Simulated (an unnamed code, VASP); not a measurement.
## One calculation of AlRu, two programs

INCAR

```
SYSTEM = AlRu
ALGO = Fast
EDIFF = 1E-6
ENCUT = 520
GGA = PE
ISIF = 2
ISMEAR = 0
LASPH = .TRUE.
LCHARG = .FALSE.
LREAL = .FALSE.
LWAVE = .FALSE.
NBANDS = 25
NELM = 60
PREC = Accurate
SIGMA = 0.15
```

The input KPOINTS:

```
k-points
0
G
  18 18 18
  0 0 0
```

File POSCAR:

```
AlRu
1.0
   -3.0040847246      0.0000000000     -3.0040847246
    0.0000000000     -3.0040847246     -3.0040847246
   -3.0040847246     -3.0040847246      0.0000000000
Al Ru
2 2
Direct
    0.5332880092      0.4667119908      0.4667119908
   -0.0332880092      0.0332880092      0.0332880092
    0.2500000000      0.2500000000      0.2500000000
    0.7500000000      0.7500000000      0.7500000000
```

Input for the unnamed code:

```yaml
crystal:
  lattice:
    - [-3.0040847246, 0.0, -3.0040847246]
    - [0.0, -3.0040847246, -3.0040847246]
    - [-3.0040847246, -3.0040847246, 0.0]
  atoms:
    - { symbol: Al, position: [0.5332880092, 0.4667119908, 0.4667119908] }
    - { symbol: Al, position: [-0.0332880092, 0.0332880092, 0.0332880092] }
    - { symbol: Ru, position: [0.25, 0.25, 0.25] }
    - { symbol: Ru, position: [0.75, 0.75, 0.75] }
basis:
  ecutwfc: 420
kpoints:
  mp_grid: { grid: [18, 18, 18] }
hamiltonian:
  xc: pbe
scf:
  occupations: { method: gaussian, width: 0.15 }
output:
  forces: true
  stress: true
  eigenvalues: true
```

Change from the starting cell: mode 10 (331.0 1/cm) frozen in, largest displacement -0.200 Å.

Alike in both runs: task single point; functional PBE; k mesh 18 × 18 × 18; occupations gaussian, width 0.15 eV; no spin polarisation.

|  | VASP | unnamed code |
| --- | --- | --- |
| version | VASP 6.6.1 | unnamed code |
| potentials or method | VASP PAW PBE potentials, release 64 (Al, Ru_pv) | scalar-relativistic, plane waves, PAW |
| plane-wave cutoff (eV) | 520 | 420 |
| valence electrons in the cell | 34 | 38 |

The unnamed code gave:

| Item | Value |
| --- | --- |
| gap on the k mesh at the Fermi level (eV) | none |
| pressure (GPa) | 3.6 |
| traceless stress, the component that is largest in VASP (GPa) | 0.97 |
| rms of the force components (eV/Å) | 0.995 |

Which values does VASP return?

gap on the k mesh at the Fermi level (eV): none; pressure (GPa): 3.7; traceless stress, the component that is largest in VASP (GPa): 0.96; rms of the force components (eV/Å): 0.997.

Atom by atom the forces differ by 0.001 eV/Å (rms over components). A gap of «none» marks a metal or a gap that the smearing closes. The functional is the same, so the differences come from potentials, cutoffs and numerics. VASP's potentials hold 34 valence electrons a cell and the unnamed code's 38, so a difference there can come from the potentials and not from the codes.

How long it took:

- unnamed code: 24 s of wall time on 2 threads of an Intel Xeon at 2.5 GHz (Skylake/Cascade Lake), started by `dft run input.yaml --threads 2 --pin off --max-ram 5120MiB --backend cpu --events-out ev --progress --plain --runs-dir out`.

Each time is that of a single run on a shared host, so it is rough. A time includes anything else that the run computed. The unnamed code was a development build. These times show the scale of the cost.
